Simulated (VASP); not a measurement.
# Os in VASP: single point with revPBE

Aim: the single point of Os with revPBE.

Program: VASP 6.6.1. These are calculated values, not measurements. Logs are shortened: lines on timing, memory, paths and dates and some standing lists are left out, and cuts for length are marked.

### 1 The cell of the first run

The typed cell holds 2 atoms: a = 4.382 Å, b = 4.382 Å, c = 4.026 Å, α = 103.48°, β = 103.48°, γ = 141.80°.

### 2 Single point, revPBE (16.78 Å³/atom)

The input, INCAR:

```
  ALGO = Normal
  EDIFF = 1E-7
  ENCUT = 520
  GGA = RE
  ISIF = 2
  ISMEAR = -1
  LASPH = True
  LCHARG = False
  LREAL = False
  LWAVE = False
  NBANDS = 15
  NELM = 60
  PREC = Accurate
  SIGMA = 0.1
```

The input, KPOINTS:

```
k-points
0
Gamma
  18 18 13
```

The input, POSCAR:

```
Os
1.0
   -3.1452895194      2.7110572318      1.4006514642
    2.7110572318     -3.1452895194      1.4006514642
    2.3863957621      2.3863957621     -2.1959486942
Os
2
Direct
    0.9796339843      0.0203660157      1.0000000000
    0.7703660157      0.2296339843      0.5000000000
```

Potentials or basis: VASP PAW PBE potentials, release 64 (Os).

Command:

```bash
$ cat potpaw_PBE.64/Os/POTCAR > POTCAR
$ mpirun -np 1 vasp_std > vasp.out
```

OUTCAR:

```text
EDIFF = 1E-7
   ENCUT = 520
   GGA = RE
   ISIF = 2
   ISMEAR = -1
   LASPH = True
   LREAL = False
   NELM = 60
   PREC = Accurate

 ion  position               nearest neighbor table
   1  0.980  0.020  0.000-   2 2.66   2 2.66   2 2.66   2 2.66   2 2.79   2 2.79
   2  0.770  0.230  0.500-   1 2.66   1 2.66   1 2.66   1 2.66   1 2.79   1 2.79

  Warning from LATTYP: Got some problem with cell dimensions!
  Tried to take original basis but could not verify dimensions!
  LATTYP: Found a base centered monoclinic cell.
 ALAT       =     2.8678238188
 B/A-ratio  =     2.8879476302
 C/A-ratio  =     0.9855434012
 COS(beta)  =    -0.0000488268

  Lattice vectors:

 A1 = (   3.1452895194,  -2.7110572318,  -1.4006514642)
 A2 = (  -2.7110572318,   3.1452895194,  -1.4006514642)
 A3 = (   1.9521634745,   1.9521634745,   0.6053542342)

Analysis of symmetry for initial positions (statically):
=====================================================================
 Subroutine PRICEL returns:
 Original cell was already a primitive cell.

 Routine SETGRP: Setting up the symmetry group for a
 base centered monoclinic supercell.

 Subroutine GETGRP returns: Found  4 space group operations
 (whereof  2 operations were pure point group operations)
 out of a pool of  4 trial point group operations.

The static configuration has the point symmetry C_2 .
 The point group associated with its full space group is C_2h.

Analysis of symmetry for dynamics (positions and initial velocities):
=====================================================================
 Subroutine PRICEL returns:
 Original cell was already a primitive cell.

 Routine SETGRP: Setting up the symmetry group for a
 base centered monoclinic supercell.

 Subroutine GETGRP returns: Found  4 space group operations
 (whereof  2 operations were pure point group operations)
 out of a pool of  4 trial point group operations.

The dynamic configuration has the point symmetry C_2 .
 The point group associated with its full space group is C_2h.

 Subroutine INISYM returns: Found  4 space group operations
 (whereof  2 operations are pure point group operations),
 and found     1 'primitive' translations

----------------------------------------------------------------------------------------

                                     Primitive cell

  volume of cell :      33.5655

  direct lattice vectors                    reciprocal lattice vectors
    -3.145289519  2.711057232  1.400651464     0.106192102  0.276947019  0.416367457
     2.711057232 -3.145289519  1.400651464     0.276947019  0.106192102  0.416367457
     2.386395762  2.386395762 -2.195948694     0.244379284  0.244379284  0.075762871

[... 96 lines left out ...]
   EMIN   =  10.00;   EMAX   =-10.00  energy-range for DOS
   EFERMI =   0.00;   METHOD = LEGACY
   ISMEAR =    -1;   SIGMA  =   0.10  broadening in eV -4-tet -1-fermi 0-gaus
   EFERMI_NEDOS =   21; number of points for ismear=-14 and -15
   IALGO  =     38    algorithm
   IMIX   =      4    mixing-type and parameters
     AMIX     =   0.40;   BMIX     =  1.00
     AMIX_MAG =   1.60;   BMIX_MAG =  1.00
  volume/ion in A,a.u.               =      16.78       113.26
  Fermi-wavevector in a.u.,A,eV,Ry     =   1.278843  2.416663 22.251515  1.635440
  Thomas-Fermi vector in A             =   2.411363
   LORBIT       =      0    0 simple, 1 ext, 2 COOP (PROOUT), +10 PAW based schemes
   GGA     = RE    functional components
   LHFCALC =     F    Hartree Fock is set to
   AEXX    =    0.0000 exact exchange contribution
   IVDW    =     0    specifies the selected vdW correction
   LEPSILON=     F    determine dielectric tensor
   LRPA    =     F    only Hartree local field effects (RPA)
 non-spin polarized calculation
  energy-cutoff  :      520.00
  volume of cell :       33.57
 maximum number of plane-waves:       919
 NGX is ok and might be reduce to    36

 number of electron      16.0000000 magnetization

 Free energy of the ion-electron system (eV)
  ---------------------------------------------------
  ext. energy  EPLUGINS =         0.00000000
  ---------------------------------------------------
  free energy    TOTEN  =       -20.58597211 eV

  energy without entropy =      -20.53985178  energy(sigma->0) =      -20.56291194

 E-fermi :   6.9803     XC(G=0): -12.8846

 val. band max:        6.9785151876   @ k =  -0.3889   0.0556   0.3846
 cond. band min:       6.9821189950   @ k =  -0.1667  -0.4444   0.3077
 fundamental gap:      0.0036038074
 Fermi energy:         6.9803173146

 k-point     1 :       0.0000    0.0000    0.0000
  band No.  band energies     occupation
      1      -2.3795      2.00000
      2       0.7213      2.00000
      3       1.6943      2.00000
      4       3.9268      2.00000
      5       4.1609      2.00000
      6       5.3716      2.00000
      7       5.9121      1.99995
      8       6.9188      1.29806
      9       7.1809      0.23719
     10       8.5277      0.00000
     11       9.5251      0.00000
     12       9.8062      0.00000
     13      15.7185      0.00000
     14      18.8475      0.00000
[... 401 lines left out ...]
      2       1.8104      2.00000
      3       2.2223      2.00000
      4       3.8686      2.00000
      5       4.0916      2.00000
      6       4.5787      2.00000
      7       5.0469      2.00000
      8       6.4001      1.99398
      9       6.9140      1.32007
     10       7.7645      0.00079
     11       8.8033      0.00000
     12      12.4275      0.00000
     13      16.5522      0.00000
     14      18.9669      0.00000
     15      19.5346      0.00000

 [... further k-points ...]

------------------------ aborting loop because EDIFF is reached ----------------------------------------

  FORCE on cell =-STRESS in cart. coord.  units (eV):
  Direction    XX          YY          ZZ          XY          YZ          ZX
  --------------------------------------------------------------------------------------
  -------------------------------------------------------------------------------------
  Total       -4.9175642     -4.9175642     -4.1525030      0.0085852     -0.1237972     -0.1237972
  in kB     -234.7297539   -234.7297539   -198.2111432      0.4097987     -5.9092023     -5.9092017
  external PRESSURE =    -222.5568837 kB  Pullay stress =       0.0000000 kB

 VOLUME and BASIS-vectors are now :
 -----------------------------------------------------------------------------
  energy-cutoff  :      520.00
  volume of cell :       33.57
      direct lattice vectors                 reciprocal lattice vectors
    -3.145289519  2.711057232  1.400651464     0.106192102  0.276947019  0.416367457
     2.711057232 -3.145289519  1.400651464     0.276947019  0.106192102  0.416367457
     2.386395762  2.386395762 -2.195948694     0.244379284  0.244379284  0.075762871

 POSITION                                       TOTAL-FORCE (eV/Angst)
 -----------------------------------------------------------------------------------
     -3.02602      2.59179      1.40065         0.469454     -0.469454      0.000000
     -0.60728      2.55944      0.30268        -0.469454      0.469454     -0.000000
 -----------------------------------------------------------------------------------
    total drift:                               -0.000000      0.000000     -0.000000

  FREE ENERGIE OF THE ION-ELECTRON SYSTEM (eV)
  ---------------------------------------------------
  free  energy   TOTEN  =       -20.5859721066 eV

  energy  without entropy=      -20.5398517778  energy(sigma->0) =      -20.56291194
```

OSZICAR:

```text
N       E                     dE             d eps       ncg     rms          rms(c)
DAV:   1     0.963844067774E+02    0.96384E+02   -0.72865E+03 34302   0.991E+02
DAV:   2    -0.168075170235E+02   -0.11319E+03   -0.99081E+02 34175   0.313E+02
DAV:   3    -0.219135397748E+02   -0.51060E+01   -0.48649E+01 45095   0.568E+01
DAV:   4    -0.219593024066E+02   -0.45763E-01   -0.45665E-01 36128   0.584E+00
DAV:   5    -0.219595558927E+02   -0.25349E-03   -0.25347E-03 46201   0.415E-01    0.164E+01
DAV:   6    -0.208494155410E+02    0.11101E+01   -0.11586E+00 43878   0.894E+00    0.679E+00
DAV:   7    -0.205933679654E+02    0.25605E+00   -0.59897E-01 44927   0.626E+00    0.496E-01
DAV:   8    -0.205870318635E+02    0.63361E-02   -0.86963E-03 35330   0.706E-01    0.252E-01
DAV:   9    -0.205859580287E+02    0.10738E-02   -0.92971E-04 45088   0.274E-01    0.475E-02
DAV:  10    -0.205859765375E+02   -0.18509E-04   -0.62710E-05 38529   0.553E-02    0.110E-02
DAV:  11    -0.205859747741E+02    0.17635E-05   -0.11072E-06 45186   0.900E-03    0.554E-03
DAV:  12    -0.205859723336E+02    0.24404E-05   -0.73516E-07 38228   0.825E-03    0.105E-03
DAV:  13    -0.205859721628E+02    0.17086E-06   -0.22709E-08 25183   0.121E-03    0.248E-04
DAV:  14    -0.205859721066E+02    0.56145E-07   -0.41518E-09 20325   0.826E-04
   1 F= -.20585972E+02 E0= -.20562912E+02  d E =-.461203E-01
```

Wall time 8.3 min (1 thread of Intel Xeon Platinum 8488C (Sapphire Rapids), shared host); peak memory 0.6 GiB.

What came out:

```
Free energy            : -20.5860 eV
Pressure               : -22.3 GPa
Largest force          : 0.664 eV/Å
Band gap on the k mesh : zero (bands 8 and 9 overlap by 2.68 eV)
```

Forces on the atoms (eV/Å):
```
Os   0.469 -0.469  0.000
Os  -0.469  0.469  0.000
```

Caveat: the cell stands under tension; the PAW data sets were made with another functional, which shifts forces and pressure a little; spin-orbit coupling is left out, which moves the levels of the heavy elements.
